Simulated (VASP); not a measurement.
# Nd3Si2I: single point with PBE

Nd3Si2I:

```
Nd Si I
1.0
     5.34634    0.00000    0.00000
    -2.67317    4.63007    0.00000
     0.00000    0.00000    6.45247
Nd Si I
3 2 1
Direct
  0.33333 0.66667 0.70003
  0.66667 0.33333 0.29997
  0.00000 0.00000 0.00000
  0.33333 0.66667 0.18757
  0.66667 0.33333 0.81243
  0.00000 0.00000 0.50000
```

The cell was built from a structure type or drawn by symmetry, and may not be a known phase.

| Quantity | Value |
| --- | --- |
| Program | VASP 6.6.1 |
| Task | single point |
| Functional | PBE |
| Potentials or basis | VASP PAW PBE potentials, release 64 (Nd_3, Si, I), 4f in core |
| Cutoff | 500 eV |
| k mesh | 3 × 3 × 2 |
| Occupations | gaussian, width 0.15 eV |
| Spin | no spin polarisation |

```json
{
 "Pressure": "0.2 GPa",
 "Largest force": "0.046 eV/Å",
 "Band gap on the k mesh": "zero (bands 24 and 25 overlap by 0.25 eV)"
}
```

Forces in eV/Å, atoms in the order of the input:
```
Nd   0.000  0.000 -0.036
Nd   0.000  0.000  0.036
Nd   0.000  0.000  0.000
Si   0.000  0.000 -0.046
Si   0.000  0.000  0.046
I    0.000  0.000  0.000
```

Stress tensor (GPa, compression positive):
```
 0.36  0.00  0.00
 0.00  0.36  0.00
 0.00  0.00 -0.03
```

Levels at points of the mesh, in eV from the Fermi level:
```tsv
k point	band 19	band 20	band 21	band 22	band 23	band 24	band 25	band 26	band 27	band 28
(0.00, 0.00, 0.00)	-2.57	-2.57	-1.39	-1.00	-1.00	0.14	0.14	0.78	0.97	1.69
(0.00, 0.00, 0.50)	-2.01	-1.87	-1.87	-1.53	-1.53	-1.15	0.44	0.44	1.34	1.34
```

It took 31 s on 1 thread of AMD EPYC 7R13 Processor (Zen 3), on a shared host, peak memory 0.23 GiB.

Caveat: the k points lie up to 0.49 Å⁻¹ apart; spin-orbit coupling is left out, which moves the levels of the heavy elements; the 4f electrons are frozen in the core, so they carry no moment and show no levels; the run has no spin polarisation. Spin polarisation is off, so any magnetic state and its effect on volume and gap are missing.
